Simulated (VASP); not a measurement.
# Sc12F (a cell with a defect) in VASP: relaxation of the atoms with LDA

Aim: the relaxation of the atoms of Sc12F (a cell with a defect) with LDA.

Program: VASP 6.6.1. These are calculated values, not measurements. Logs are shortened: lines on timing, memory, paths and dates and some standing lists are left out, and cuts for length are marked.

### 1 The cell of the first run

The cell holds a defect, 13 atoms: a = 6.620 Å, b = 9.930 Å, c = 5.276 Å, α = 90.00°, β = 90.00°, γ = 120.00°.

### 2 Relaxation of the atoms, LDA

The input, INCAR:

```
ALGO = Normal
EDIFF = 1E-6
EDIFFG = -0.08
ENCUT = 520
IBRION = 2
ISIF = 2
ISMEAR = -1
LASPH = True
LCHARG = False
LREAL = False
LWAVE = False
NELM = 80
NSW = 45
PREC = Accurate
SIGMA = 0.1
```

The input, KPOINTS:

```
k-points
0
Gamma
  2 1 2
```

The input, POSCAR:

```
Sc12F
1.0
    6.6200000000      0.0000000000      0.0000000000
   -4.9650000000      8.5996320000      0.0000000000
    0.0000000000      0.0000000000      5.2761400000
Sc F
12 1
Direct
    0.0000000000      0.0000000000      0.0000000000
    0.1666667000      0.2222222000      0.5000000000
    0.0000000000      0.3333333000      0.0000000000
    0.1666667000      0.5555556000      0.5000000000
    0.0000000000      0.6666667000      0.0000000000
    0.1666667000      0.8888889000      0.5000000000
    0.5000000000      0.0000000000      0.0000000000
    0.6666667000      0.2222222000      0.5000000000
    0.5000000000      0.3333333000      0.0000000000
    0.6666667000      0.5555556000      0.5000000000
    0.5000000000      0.6666667000      0.0000000000
    0.6666667000      0.8888889000      0.5000000000
    0.3447510000      0.7843520000      0.7427998000
```

Potentials or basis: VASP PAW LDA potentials, release 64 (Sc_sv, F).

Run with:

```
$ cat potpaw_LDA.64/Sc_sv/POTCAR potpaw_LDA.64/F/POTCAR > POTCAR
$ mpirun -np 1 vasp_std > vasp.out
```

OUTCAR:

```text
EDIFF = 1E-6
   EDIFFG = -0.08
   ENCUT = 520
   IBRION = 2
   ISIF = 2
   ISMEAR = -1
   LASPH = True
   LREAL = False
   NELM = 80
   NSW = 45
   PREC = Accurate

 ion  position               nearest neighbor table
   1  0.000  0.000  0.000-   2 3.26   2 3.26  12 3.26  12 3.26   6 3.26   6 3.26   5 3.31   3 3.31
                             9 3.31  11 3.31   7 3.31   7 3.31
   2  0.167  0.222  0.500-   1 3.26   1 3.26   9 3.26   9 3.26   3 3.26   3 3.26   6 3.31  12 3.31
                             8 3.31   8 3.31  10 3.31   4 3.31
   3  0.000  0.333  0.000-   8 3.26   8 3.26   2 3.26   2 3.26   4 3.26   4 3.26   1 3.31   7 3.31
                             9 3.31   9 3.31  11 3.31   5 3.31
   4  0.167  0.556  0.500-  13 2.35  11 3.26  11 3.26   5 3.26   5 3.26   3 3.26   3 3.26   6 3.31
                            12 3.31  10 3.31  10 3.31   8 3.31   2 3.31
   5  0.000  0.667  0.000-  13 2.40   6 3.26   6 3.26  10 3.26  10 3.26   4 3.26   4 3.26   1 3.31
                             7 3.31  11 3.31  11 3.31   9 3.31   3 3.31
   6  0.167  0.889  0.500-  13 2.31   5 3.26   5 3.26   7 3.26   7 3.26   1 3.26   1 3.26   2 3.31
                             4 3.31   8 3.31  10 3.31  12 3.31  12 3.31
   7  0.500  0.000  0.000-  13 2.30   8 3.26   8 3.26   6 3.26   6 3.26  12 3.26  12 3.26  11 3.31
                             9 3.31   3 3.31   5 3.31   1 3.31   1 3.31
   8  0.667  0.222  0.500-   7 3.26   7 3.26   3 3.26   3 3.26   9 3.26   9 3.26  12 3.31   6 3.31
                             2 3.31   2 3.31   4 3.31  10 3.31
   9  0.500  0.333  0.000-   2 3.26   2 3.26   8 3.26   8 3.26  10 3.26  10 3.26   7 3.31   1 3.31
                             3 3.31   3 3.31   5 3.31  11 3.31
  10  0.667  0.556  0.500-   5 3.26   5 3.26  11 3.26  11 3.26   9 3.26   9 3.26  12 3.31   6 3.31
                             4 3.31   4 3.31   2 3.31   8 3.31
  11  0.500  0.667  0.000-  13 2.34  12 3.26  12 3.26   4 3.26   4 3.26  10 3.26  10 3.26   7 3.31
                             1 3.31   5 3.31   5 3.31   3 3.31   9 3.31
  12  0.667  0.889  0.500-  13 2.25  11 3.26  11 3.26   1 3.26   1 3.26   7 3.26   7 3.26  10 3.31
                             8 3.31   2 3.31   4 3.31   6 3.31   6 3.31
  13  0.345  0.784  0.743-  12 2.25   7 2.30   6 2.31  11 2.34   4 2.35   5 2.40

  LATTYP: Found a simple monoclinic cell.
 ALAT       =     6.6200000000
 B/A-ratio  =     0.7970000000
 C/A-ratio  =     1.3228756170
 COS(beta)  =    -0.1889822420

  Lattice vectors:

 A1 = (   6.6200000000,   0.0000000000,   0.0000000000)
 A2 = (   0.0000000000,   0.0000000000,   5.2761400000)
 A3 = (  -1.6550000000,  -8.5996320000,   0.0000000000)

Analysis of symmetry for initial positions (statically):
=====================================================================
 Subroutine PRICEL returns:
 Original cell was already a primitive cell.

 Routine SETGRP: Setting up the symmetry group for a
 simple monoclinic supercell.

 Subroutine GETGRP returns: Found  1 space group operations
 (whereof  1 operations were pure point group operations)
 out of a pool of  4 trial point group operations.

[... 132 lines left out ...]
   IALGO  =     38    algorithm
   IMIX   =      4    mixing-type and parameters
     AMIX     =   0.40;   BMIX     =  1.00
     AMIX_MAG =   1.60;   BMIX_MAG =  1.00
  volume/ion in A,a.u.               =      23.11       155.92
  Fermi-wavevector in a.u.,A,eV,Ry     =   1.266276  2.392915 21.816328  1.603455
  Thomas-Fermi vector in A             =   2.399485
   LORBIT       =      0    0 simple, 1 ext, 2 COOP (PROOUT), +10 PAW based schemes
   GGA     = CA    functional components
   LHFCALC =     F    Hartree Fock is set to
   AEXX    =    0.0000 exact exchange contribution
   IVDW    =     0    specifies the selected vdW correction
   LEPSILON=     F    determine dielectric tensor
   LRPA    =     F    only Hartree local field effects (RPA)
 conjugate gradient relaxation of ions
 non-spin polarized calculation
  energy-cutoff  :      520.00
  volume of cell :      300.37
 maximum number of plane-waves:      8104
 NGX is ok and might be reduce to    50

--------------------------------------- Ionic step        1  -------------------------------------------

 number of electron     139.0000011 magnetization

 Free energy of the ion-electron system (eV)
  ---------------------------------------------------
  ext. energy  EPLUGINS =         0.00000000
  ---------------------------------------------------
  free energy    TOTEN  =       -87.68690869 eV

  energy without entropy =      -86.93854877  energy(sigma->0) =      -87.31272873

------------------------ aborting loop because EDIFF is reached ----------------------------------------

  FORCE on cell =-STRESS in cart. coord.  units (eV):
  Direction    XX          YY          ZZ          XY          YZ          ZX
  --------------------------------------------------------------------------------------
  -------------------------------------------------------------------------------------
  Total       -8.7171119     -7.7038242    -11.1001017     -0.6397087      0.0734789      0.0625514
  in kB      -46.4974393    -41.0925201    -59.2084064     -3.4122329      0.3919396      0.3336518
  external PRESSURE =     -48.9327886 kB  Pullay stress =       0.0000000 kB
[... 81 lines left out ...]
--------------------------------------- Ionic step        3  -------------------------------------------

 number of electron     139.0000003 magnetization

 Free energy of the ion-electron system (eV)
  ---------------------------------------------------
  ext. energy  EPLUGINS =         0.00000000
  ---------------------------------------------------
  free energy    TOTEN  =       -87.71233586 eV

  energy without entropy =      -86.96754788  energy(sigma->0) =      -87.33994187

 E-fermi :   3.6814     XC(G=0): -10.2301

 val. band max:        3.6710743294   @ k =   0.5000   0.0000   0.0000
 cond. band min:       3.7067535618   @ k =   0.0000   0.0000   0.5000
 fundamental gap:      0.0356792324
 Fermi energy:         3.6813794575

 k-point     1 :       0.0000    0.0000    0.0000
  band No.  band energies     occupation
      1     -45.3098      2.00000
      2     -45.2834      2.00000
      3     -45.2701      2.00000
      4     -45.2593      2.00000
      5     -45.2544      2.00000
      6     -45.2449      2.00000
[... 325 lines left out ...]
     80       4.4081      0.00140
     81       4.6198      0.00017
 [bands above 81 left out]

------------------------ aborting loop because EDIFF is reached ----------------------------------------

  FORCE on cell =-STRESS in cart. coord.  units (eV):
  Direction    XX          YY          ZZ          XY          YZ          ZX
  --------------------------------------------------------------------------------------
  -------------------------------------------------------------------------------------
  Total       -8.9825046     -7.8255015    -11.2972929     -0.5606042      0.0947300      0.1488955
  in kB      -47.9130548    -41.7415523    -60.2602325     -2.9902861      0.5052936      0.7942150
  external PRESSURE =     -49.9716132 kB  Pullay stress =       0.0000000 kB
[... 28 lines left out ...]
  FREE ENERGIE OF THE ION-ELECTRON SYSTEM (eV)
  ---------------------------------------------------
  free  energy   TOTEN  =       -87.7123358573 eV

  energy  without entropy=      -86.9675478827  energy(sigma->0) =      -87.33994187

 reached required accuracy - stopping structural energy minimisation
```

OSZICAR:

```text
N       E                     dE             d eps       ncg     rms          rms(c)
DAV:   1     0.328503348687E+04    0.32850E+04   -0.57753E+04   680   0.182E+03
DAV:   2     0.274765712104E+03   -0.30103E+04   -0.29795E+04   952   0.882E+02
DAV:   3    -0.584912898617E+02   -0.33326E+03   -0.32297E+03  1044   0.404E+02
DAV:   4    -0.941561298749E+02   -0.35665E+02   -0.33237E+02  1096   0.971E+01
[... 32 lines left out ...]
DAV:   7    -0.877123411667E+02   -0.45205E-05   -0.42909E-04   992   0.140E-01    0.218E-02
DAV:   8    -0.877123390455E+02    0.21212E-05   -0.69716E-05  1000   0.655E-02    0.153E-02
DAV:   9    -0.877123372948E+02    0.17507E-05   -0.23238E-05   816   0.374E-02    0.102E-02
DAV:  10    -0.877123359682E+02    0.13266E-05   -0.90290E-06   752   0.249E-02    0.490E-03
DAV:  11    -0.877123358573E+02    0.11089E-06   -0.30595E-06   576   0.154E-02
   3 F= -.87712336E+02 E0= -.87339942E+02  d E =-.254272E-01
```

CONTCAR:

```text
Sc12F
   1.00000000000000
     6.6200000000000001    0.0000000000000000    0.0000000000000000
    -4.9649999999999999    8.5996319999999997    0.0000000000000000
     0.0000000000000000    0.0000000000000000    5.2761399999999998
  Sc              F
    12     1
Direct
     0.0002650133126333    0.0005783188432331    0.0001367145756402
     0.1658046652743910    0.2212799503663100    0.4980917863533953
     0.9987345715327696    0.3332554307162695    0.0010085697746250
     0.1659353197252165    0.5517195267372093    0.4981841053836960
     0.9964699341171513    0.6669628320574160    0.9989705278818636
     0.1666377408364694    0.8903081357565985    0.4991481741296578
     0.5014494987273244    0.0045187656247804    0.0029468747488569
     0.6690649288376409    0.2235365971812133    0.4978575626193044
     0.5008304175426611    0.3344513175657332    0.0019926933791703
     0.6689135393848292    0.5557383914727356    0.4994050150849360
     0.5006343196669869    0.6654270692103004    0.0004136976351525
     0.6717056935321271    0.8892806478385002    0.4977106685725189
     0.3383055575098041    0.7806284166296855    0.7469334098611835

  0.00000000E+00  0.00000000E+00  0.00000000E+00
  0.00000000E+00  0.00000000E+00  0.00000000E+00
  0.00000000E+00  0.00000000E+00  0.00000000E+00
  0.00000000E+00  0.00000000E+00  0.00000000E+00
  0.00000000E+00  0.00000000E+00  0.00000000E+00
  0.00000000E+00  0.00000000E+00  0.00000000E+00
  0.00000000E+00  0.00000000E+00  0.00000000E+00
  0.00000000E+00  0.00000000E+00  0.00000000E+00
  0.00000000E+00  0.00000000E+00  0.00000000E+00
  0.00000000E+00  0.00000000E+00  0.00000000E+00
  0.00000000E+00  0.00000000E+00  0.00000000E+00
  0.00000000E+00  0.00000000E+00  0.00000000E+00
  0.00000000E+00  0.00000000E+00  0.00000000E+00
```

Run time: 7.3 min. Hardware: 1 thread of Intel Xeon (Emerald Rapids), shared host; peak memory 0.34 GiB.

What came out:

```
Free energy                  : -87.7123 eV
Energy gained by relaxing    : 2.0 meV/atom
Ionic steps                  : 3
Pressure after relaxing      : -5.0 GPa
Largest force after relaxing : 0.079 eV/Å
Band gap on the k mesh       : zero (an odd number of electrons rules out a gap without spin polarisation)
```

Forces on the atoms (eV/Å):
```
Sc  -0.014  0.027  0.004
Sc   0.022 -0.016 -0.021
Sc  -0.034 -0.033 -0.003
Sc   0.054  0.006 -0.013
Sc   0.003  0.053 -0.018
Sc   0.070 -0.001  0.010
Sc  -0.029  0.004 -0.029
Sc   0.032  0.026  0.014
Sc  -0.007  0.040  0.003
Sc  -0.002 -0.020 -0.013
Sc  -0.048  0.016 -0.024
Sc  -0.016 -0.057  0.052
F   -0.029 -0.045  0.037
```

Step by step:
```tsv
step	energy change (eV)	largest force (eV/Å)	pressure (GPa)
1	0.0000	0.2582	-4.89
2	-0.0115	0.1961	-4.93
3	-0.0254	0.0789	-5.00
```

Final structure:
```xyz
13
Lattice="6.6200 0.0000 0.0000 -4.9650 8.5996 0.0000 0.0000 0.0000 5.2761" Properties=species:S:1:pos:R:3 pbc="T T T"
Sc   -0.0011    0.0050    0.0007
Sc   -0.0010    1.9029    2.6280
Sc    4.9570    2.8659    0.0053
Sc   -1.6408    4.7446    2.6285
Sc    3.2852    5.7356    5.2707
Sc   -3.3172    7.6563    2.6336
Sc    3.2972    0.0389    0.0155
Sc    3.3194    1.9223    2.6268
Sc    1.6549    2.8762    0.0105
Sc    1.6690    4.7791    2.6349
Sc    0.0104    5.7224    0.0022
Sc    0.0314    7.6475    2.6260
F    -1.6362    6.7131    3.9409
```

Caveat: the k points lie up to 0.66 Å⁻¹ apart, too coarse for converged energies and pressures of a metal; the relaxation stopped at a loose force limit of 0.08 eV/Å, so its end isn't a converged minimum.

The gap in the log of VASP goes by the Fermi energy; the results here count the filled bands.